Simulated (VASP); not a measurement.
Wanted: the native input for a VASP 6.6.1 run.

```yaml
Task: single point
Functional: PBE
Potentials_or_basis: VASP PAW PBE potentials, release 64 (Nb_sv, W_sv, S)
Cutoff: 500 eV
k_mesh: 4 × 4 × 3
Occupations: gaussian, width 0.2 eV
Spin: no spin polarisation
Dipole_correction: no
Further_INCAR_settings: ALGO = Normal; EDIFF = 1e-06; NBANDS = 34
```

The structure of Nb2WS2 lies in POSCAR:

```
Nb2WS2
1.0
    3.2641942099      0.0000000000      0.0000000000
    0.0000000000      3.2641942099      0.0000000000
    0.0000000000      0.0000000000      7.6400967228
Nb W S
2 1 2
Direct
    0.0000000000      0.0000000000      0.6924460648
    0.0000000000      0.0000000000      0.3075539352
    0.5000000000      0.5000000000      0.0000000000
    0.5000000000      0.5000000000      0.5000000000
    0.0000000000      0.0000000000      0.0000000000
```

The cell was generated, and may not be a known phase.

One way to write it, as run:

INCAR

```
ALGO = Normal
EDIFF = 1E-6
ENCUT = 500
GGA = PE
GGA_COMPAT = F
ISIF = 2
ISMEAR = 0
LASPH = T
LCHARG = F
LREAL = F
LWAVE = F
NBANDS = 34
NELM = 120
PREC = Accurate
SIGMA = 0.2
```

KPOINTS

```
k-points
0
Gamma
  4 4 3
```

Potentials or basis: VASP PAW PBE potentials, release 64 (Nb_sv, W_sv, S).

Launch:

```sh
$ cat potpaw_PBE.64/Nb_sv/POTCAR potpaw_PBE.64/W_sv/POTCAR potpaw_PBE.64/S/POTCAR > POTCAR
$ mpirun -np 1 vasp_std > vasp.out
```

It gave:

```
Pressure               : -0.2 GPa
Largest force          : 0.014 eV/Å
Band gap on the k mesh : zero (bands 26 and 27 overlap by 2.55 eV)
```

Caveat: the k points lie up to 0.48 Å⁻¹ apart, too coarse for converged energies and pressures of a metal; spin-orbit coupling is left out, which moves the levels of the heavy elements.

It took 21 s on 1 thread of Intel Xeon 8481C, on a shared host, peak memory 0.19 GiB.
